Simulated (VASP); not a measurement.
# Ga4P4HC in VASP: single point with r2SCAN

Aim: the single point of Ga4P4HC with r2SCAN.

Program: VASP 6.6.1. These are calculated values, not measurements. Logs are shortened: lines on timing, memory, paths and dates and some standing lists are left out, and cuts for length are marked.

## Step 1: The cell of the first run

The cell holds a slab with vacuum, 10 atoms: a = 3.854 Å, b = 5.450 Å, c = 25.881 Å, α = 90.00°, β = 90.00°, γ = 90.00°.

## Step 2: Single point, r2SCAN, collinear spin

Contents of POSCAR:

```
Ga4P4HC
1.0
    3.8540855109      0.0000000000      0.0000000000
    0.0000000000      5.4505000000      0.0000000000
    0.0000000000      0.0000000000     25.8811282663
Ga P C H
4 4 1 1
Direct
    0.5000000000      0.5000000000      0.3284246310
    0.0000000000      0.0000000000      0.4028820787
    0.5000000000      0.4988811547      0.4768287309
    0.0000000000      0.2248613599      0.5678099727
    0.0000000000      0.2500000000      0.3284246310
    0.5000000000      0.7500000000      0.4028820787
    0.0000000000      0.2528468586      0.4766784937
    0.5000000000      0.6592775849      0.5631742538
    0.5000000000      0.3599040019      0.5925653033
    0.5000000000      0.3735598589      0.6347062850
```

Contents of INCAR.step1:

```
SYSTEM = Ga4P4HC
PREC = Accurate
ENCUT = 520
ISMEAR = 0
SIGMA = 0.05
LREAL = .FALSE.
LASPH = .TRUE.
NELM = 150
ISPIN = 2
MAGMOM = 0 0 0 0 0 0 0 0 1 0
LDIPOL = .TRUE.
IDIPOL = 3
DIPOL = 0.5 0.5 0.477
NBANDS = 54
GGA = PE
ALGO = Normal
EDIFF = 1E-4
LWAVE = .TRUE.
LCHARG = .FALSE.
KPAR = 8
```

Contents of INCAR.step2:

```
SYSTEM = Ga4P4HC
PREC = Accurate
ENCUT = 520
EDIFF = 1E-7
ISMEAR = 0
SIGMA = 0.05
LREAL = .FALSE.
LASPH = .TRUE.
NELM = 150
ALGO = Normal
ISIF = 2
LWAVE = .FALSE.
LCHARG = .FALSE.
ISPIN = 2
MAGMOM = 0 0 0 0 0 0 0 0 1 0
LORBIT = 11
LDIPOL = .TRUE.
IDIPOL = 3
DIPOL = 0.5 0.5 0.477
METAGGA = R2SCAN
LMIXTAU = .TRUE.
NBANDS = 54
ISTART = 1
KPAR = 8
```

Contents of KPOINTS:

```
Automatic mesh
0
G
  7 5 1
  0 0 0
```

Potentials or basis: VASP PAW PBE potentials, release 64 (Ga_d, P, C, H).

Started as:

```bash
cat potpaw_PBE.64/Ga_d/POTCAR potpaw_PBE.64/P/POTCAR potpaw_PBE.64/C/POTCAR potpaw_PBE.64/H/POTCAR > POTCAR
cp INCAR.step1 INCAR
mpirun -np 8 vasp_std > vasp.out
cp INCAR.step2 INCAR
mpirun -np 8 vasp_std > vasp.out
```

OUTCAR:

```text
SYSTEM = Ga4P4HC
   PREC = Accurate
   ENCUT = 520
   EDIFF = 1E-7
   ISMEAR = 0
   LREAL = .FALSE.
   LASPH = .TRUE.
   NELM = 150
   ISIF = 2
   ISPIN = 2
   LORBIT = 11
   METAGGA = R2SCAN
   ISTART = 1

 ion  position               nearest neighbor table
   1  0.500  0.500  0.328-   6 2.36   5 2.36   5 2.36
   2  0.000  0.000  0.403-   7 2.36   5 2.36   6 2.36   6 2.36
   3  0.500  0.499  0.477-   7 2.35   7 2.35   6 2.35   8 2.40
   4  0.000  0.225  0.568-   9 2.16   9 2.16   7 2.36
   5  0.000  0.250  0.328-   2 2.36   1 2.36   1 2.36
   6  0.500  0.750  0.403-   3 2.35   1 2.36   2 2.36   2 2.36
   7  0.000  0.253  0.477-   3 2.35   3 2.35   2 2.36   4 2.36
   8  0.500  0.659  0.563-   9 1.80   3 2.40
   9  0.500  0.360  0.593-  10 1.09   8 1.80   4 2.16   4 2.16
  10  0.500  0.374  0.635-   9 1.09

  LATTYP: Found a simple orthorhombic cell.
 ALAT       =     3.8540855109
 B/A-ratio  =     1.4142135624
 C/A-ratio  =     6.7152449506

  Lattice vectors:

 A1 = (   3.8540855109,   0.0000000000,   0.0000000000)
 A2 = (   0.0000000000,   5.4505000000,   0.0000000000)
 A3 = (   0.0000000000,   0.0000000000,  25.8811282663)

Analysis of symmetry for initial positions (statically):
=====================================================================
 Subroutine PRICEL returns:
 Original cell was already a primitive cell.

 Routine SETGRP: Setting up the symmetry group for a
 simple orthorhombic supercell.

 Subroutine GETGRP returns: Found  2 space group operations
 (whereof  2 operations were pure point group operations)
 out of a pool of  8 trial point group operations.

The static configuration has the point symmetry C_1h.

Analysis of symmetry for dynamics (positions and initial velocities):
=====================================================================
 Subroutine PRICEL returns:
 Original cell was already a primitive cell.

 Routine SETGRP: Setting up the symmetry group for a
 simple orthorhombic supercell.

 Subroutine GETGRP returns: Found  2 space group operations
 (whereof  2 operations were pure point group operations)
 out of a pool of  8 trial point group operations.

The dynamic configuration has the point symmetry C_1h.

Analysis of structural, dynamic, and magnetic symmetry:
=====================================================================
 Subroutine PRICEL returns:
 Original cell was already a primitive cell.

 Routine SETGRP: Setting up the symmetry group for a
 simple orthorhombic supercell.

 Subroutine GETGRP returns: Found  2 space group operations
 (whereof  2 operations were pure point group operations)
[... 164 lines left out ...]

 k-point     1 :       0.0000    0.0000    0.0000
  band No.  band energies     occupation
      1     -17.1668      1.00000
      2     -17.1029      1.00000
      3     -17.0985      1.00000
      4     -17.0976      1.00000
      5     -17.0344      1.00000
      6     -16.9962      1.00000
[... 625 lines left out ...]
     49       4.2759      0.00000
     50       4.4386      0.00000
 Fermi energy:        -1.9051292768

 spin component 2

 k-point     1 :       0.0000    0.0000    0.0000
  band No.  band energies     occupation
      1     -17.1668      1.00000
      2     -17.1029      1.00000
      3     -17.0985      1.00000
      4     -17.0976      1.00000
      5     -17.0344      1.00000
      6     -16.9962      1.00000
[... 625 lines left out ...]
     49       4.2759      0.00000
     50       4.4386      0.00000
 [bands above 50 left out]

------------------------ aborting loop because EDIFF is reached ----------------------------------------

 vacuum level on the upper side and lower side of the slab       (xc-potential included)        -0.338         0.334

  FORCE on cell =-STRESS in cart. coord.  units (eV):
  Direction    XX          YY          ZZ          XY          YZ          ZX
  --------------------------------------------------------------------------------------
  -------------------------------------------------------------------------------------
  Total       -8.3940513     -2.3786091     -0.5561220      0.0000000      1.8293113      0.0000000
  in kB      -24.7366741     -7.0095924     -1.6388520      0.0000000      5.3908506      0.0000000
  external PRESSURE =     -11.1283728 kB  Pullay stress =       0.0000000 kB

 VOLUME and BASIS-vectors are now :
 -----------------------------------------------------------------------------
  energy-cutoff  :      520.00
  volume of cell :      543.68
      direct lattice vectors                 reciprocal lattice vectors
     3.854085511  0.000000000  0.000000000     0.259464923  0.000000000  0.000000000
     0.000000000  5.450500000  0.000000000     0.000000000  0.183469406  0.000000000
     0.000000000  0.000000000 25.881128266     0.000000000  0.000000000  0.038638192

 POSITION                                       TOTAL-FORCE (eV/Angst)
 -----------------------------------------------------------------------------------
      1.92704      2.72525      8.50000         0.000000     -1.399872      1.610771
      0.00000      0.00000     10.42704         0.000000      0.057016      0.232614
      1.92704      2.71915     12.34087         0.000000      0.023947      0.012113
      0.00000      1.22561     14.69556         0.000000     -0.029777     -0.021386
      0.00000      1.36262      8.50000         0.000000      0.483929     -1.344978
      1.92704      4.08788     10.42704         0.000000      0.856647     -0.497894
      0.00000      1.37814     12.33698         0.000000     -0.000100      0.005485
      1.92704      3.59339     14.57559         0.000000     -0.082891      0.016054
      1.92704      1.96166     15.33626         0.000000      0.084663     -0.079946
      1.92704      2.03609     16.42691         0.000000      0.006439      0.067166
 -----------------------------------------------------------------------------------
    total drift:                                0.000000     -0.008105     -0.016662

  FREE ENERGIE OF THE ION-ELECTRON SYSTEM (eV)
  ---------------------------------------------------
  free  energy   TOTEN  =       -94.0987990737 eV

  energy  without entropy=      -94.0966315115  energy(sigma->0) =      -94.09771529

 vacuum level on the upper side and lower side of the slab         2.533         3.220

 total charge

# of ion       s       p       d       tot
------------------------------------------
    1        0.895   0.676   9.993  11.563
    2        0.836   0.819  10.020  11.675
    3        0.849   0.849  10.015  11.713
    4        0.891   0.612   9.998  11.501
    5        1.035   1.465   0.000   2.501
    6        1.019   1.518   0.000   2.538
    7        1.009   1.546   0.000   2.556
    8        1.071   1.376   0.000   2.447
    9        0.857   1.545   0.000   2.402
   10        0.635   0.050   0.000   0.685
--------------------------------------------------
tot          9.099  10.455  40.026  59.581

 magnetization (x)

# of ion       s       p       d       tot
------------------------------------------
    1        0.000   0.000  -0.000   0.000
    2        0.000  -0.000  -0.000   0.000
    3        0.000  -0.000  -0.000   0.000
    4        0.000  -0.000   0.000   0.000
    5        0.000  -0.000   0.000  -0.000
    6        0.000  -0.000   0.000  -0.000
    7        0.000  -0.000   0.000  -0.000
    8       -0.000  -0.000   0.000  -0.000
    9        0.000   0.000   0.000   0.000
   10       -0.000   0.000   0.000  -0.000
--------------------------------------------------
tot          0.000  -0.000  -0.000   0.000
```

OSZICAR.step1:

```text
N       E                     dE             d eps       ncg     rms          rms(c)
DAV:   1     0.566785891319E+03    0.56679E+03   -0.32729E+04  2744   0.136E+03
DAV:   2     0.413971104852E+02   -0.52539E+03   -0.49803E+03  3088   0.325E+02
DAV:   3    -0.411812884349E+02   -0.82578E+02   -0.80997E+02  3182   0.135E+02
[... 17 lines left out ...]
DAV:  21    -0.445694104564E+02   -0.10463E-02   -0.49267E-05  2340   0.224E-02    0.827E-03
DAV:  22    -0.445701982929E+02   -0.78784E-03   -0.24834E-05  2178   0.183E-02    0.490E-03
DAV:  23    -0.445708073016E+02   -0.60901E-03   -0.25267E-05  2172   0.126E-02    0.344E-03
DAV:  24    -0.445710054668E+02   -0.19817E-03   -0.57718E-06  2186   0.859E-03    0.231E-03
DAV:  25    -0.445711883481E+02   -0.18288E-03   -0.57731E-06  2064   0.610E-03    0.138E-03
DAV:  26    -0.445712459964E+02   -0.57648E-04   -0.14303E-06  1992   0.417E-03
   1 F= -.44571246E+02 E0= -.44570266E+02  d E =-.195945E-02  mag=     0.0010
```

Run time: 49 min. Hardware: 8 MPI ranks of Intel Xeon Platinum 8259CL at 2.50GHz (Skylake/Cascade Lake), shared host; peak memory 1.3 GiB.

Results:

| Property | Result |
| --- | --- |
| Free energy | -94.0988 eV |
| Largest force | 2.134 eV/Å |
| Net moment | 0.00 μB per cell |
| Valence electrons inside the program's atomic spheres | Ga 11.56, 11.68, 11.71, 11.50; P 2.50, 2.54, 2.56, 2.45; C 2.40; H 0.69 |

Forces on the atoms (eV/Å):
```
Ga   0.000 -1.400  1.611
Ga   0.000  0.057  0.233
Ga   0.000  0.024  0.012
Ga   0.000 -0.030 -0.021
P    0.000  0.484 -1.345
P    0.000  0.857 -0.498
P    0.000  0.000  0.005
P    0.000 -0.083  0.016
C    0.000  0.085 -0.080
H    0.000  0.006  0.067
```

Levels at points of the mesh, in eV from the Fermi level:
Spin up:
| k point | band 34 | band 35 | band 36 | band 37 | band 38 | band 39 | band 40 | band 41 | band 42 | band 43 |
| --- | --- | --- | --- | --- | --- | --- | --- | --- | --- | --- |
| (0.00, 0.00, 0.00) | -2.07 | -0.92 | -0.89 | -0.05 | -0.05 | 1.20 | 1.92 | 1.99 | 2.71 | 3.24 |
Spin down:
```tsv
k point	band 35	band 36	band 37	band 38	band 39	band 40	band 41	band 42
(0.00, 0.00, 0.00)	-0.92	-0.89	-0.05	-0.05	1.20	1.92	1.99	2.71
```

Caveat: the PAW data sets were made with another functional, which shifts forces and pressure a little.
